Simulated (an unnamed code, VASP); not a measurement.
# Si2Se: VASP beside the unnamed code

```xyz
6
Lattice="5.8572 0.0000 0.0000 0.0000 3.8239 0.0000 -1.4120 0.0000 6.5884" Properties=species:S:1:pos:R:3 pbc="T T T"
Si    3.5838    0.0000    2.3323
Si    4.9623    1.9120    2.6587
Si    3.1822    0.0000    4.5813
Si   -0.1139    1.9120    4.8347
Se    2.1135    1.9120    5.7672
Se   -0.8278    0.0000    6.1795
```

Change from the starting cell: the structure that the rattled cell fell into.

Alike in both runs: task relaxation of cell and atoms; functional PBE; k mesh 6 × 10 × 6; occupations gaussian, width 0.01 eV; no spin polarisation.

|  | VASP | unnamed code |
| --- | --- | --- |
| version | VASP 6.6.1 | unnamed code |
| potentials or method | VASP PAW PBE potentials, release 64 (Si, Se) | scalar-relativistic, plane waves, PAW |
| plane-wave cutoff (eV) | 600 | 420 |
| valence electrons in the cell | 28 | 48 |

|  | VASP | unnamed code | unnamed code less VASP |
| --- | --- | --- | --- |
| gap on the k mesh at the Fermi level, each at its own relaxed structure (eV) | 0.20 | 0.21 | +0.015 |
| relaxed volume (Å³/atom) | 24.98 | 24.91 | -0.065 |
| relaxed length of the cell vector where the two differ most in proportion (Å) | 5.872 | 5.869 | -0.0030 |

VASP's potentials hold 28 valence electrons a cell and the unnamed code's 48, so a difference there can come from the potentials and not from the codes.

How long it took:

- unnamed code: 7.9 min of wall time on 1 thread of an Arm Neoverse V1, started by `dft run input.yaml --threads 1 --pin off --max-ram 2560MiB --backend cpu --events-out ev --progress --plain --runs-dir out`.

Each time is that of a single run on a host shared with other jobs, which can slow it. The unnamed code's time covers its whole relaxation, of 8 steps. The unnamed code was a development build.
